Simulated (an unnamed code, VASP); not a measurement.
**One calculation of B6Pd, two programs**

```xyz
7
Lattice="3.9000 0.0000 0.0000 0.0000 3.9000 0.0000 0.0000 0.0000 3.9000" Properties=species:S:1:pos:R:3 pbc="T T T"
B     0.8247    0.0000    1.9500
B     3.0753    0.0000    1.9500
B     1.9500    0.8247    0.0000
B     1.9500    3.0753    0.0000
B     0.0000    1.9500    0.8247
B     0.0000    1.9500    3.0753
Pd    1.9500    1.9500    1.9500
```

Alike in both runs: functional PBE; k mesh 4 × 4 × 4; occupations gaussian, width 0.1 eV; no spin polarisation.

The unnamed code relaxed the structure, and its values are those at the end. VASP's run is a single point on that final structure, the one shown.

|  | VASP | unnamed code |
| --- | --- | --- |
| version | VASP 6.6.1 | unnamed code |
| potentials or method | VASP PAW PBE potentials, release 64 (B, Pd) | scalar-relativistic, plane waves, PAW |
| plane-wave cutoff (eV) | 520 | 420 |
| valence electrons in the cell | 28 | 36 |

|  | VASP | unnamed code | unnamed code less VASP |
| --- | --- | --- | --- |
| gap on the k mesh at the Fermi level (eV) | none | none | - |
| pressure (GPa) | 0.0 | 0.0 | +0.05 |
| rms of the force components (eV/Å) | 0.009 | 0.003 | -0.0060 |

A gap of «none» marks a metal or a gap that the smearing closes. VASP's potentials hold 28 valence electrons a cell and the unnamed code's 36, so a difference there can come from the potentials and not from the codes.

The k mesh is coarse, so the values compare programs but aren't converged.

Time and hardware:

|  | unnamed code | VASP |
| --- | --- | --- |
| wall time | 27 s | not given |
| run on | 1 thread | 1 core |
| processor | Intel Xeon at 2.5 GHz (Skylake/Cascade Lake) | Intel Xeon Platinum 8488C (Sapphire Rapids) |
| launch command | `dft run input.yaml --threads 1 --pin off --max-ram 2560MiB --backend cpu --events-out ev --progress --plain --runs-dir out` | `mpirun -np 1 vasp_std > vasp.out` |

Each run was timed once on a host shared with other jobs, which can slow it. The unnamed code's time covers its whole relaxation, of 7 steps. The unnamed code was a development build. These times show the scale of the cost.
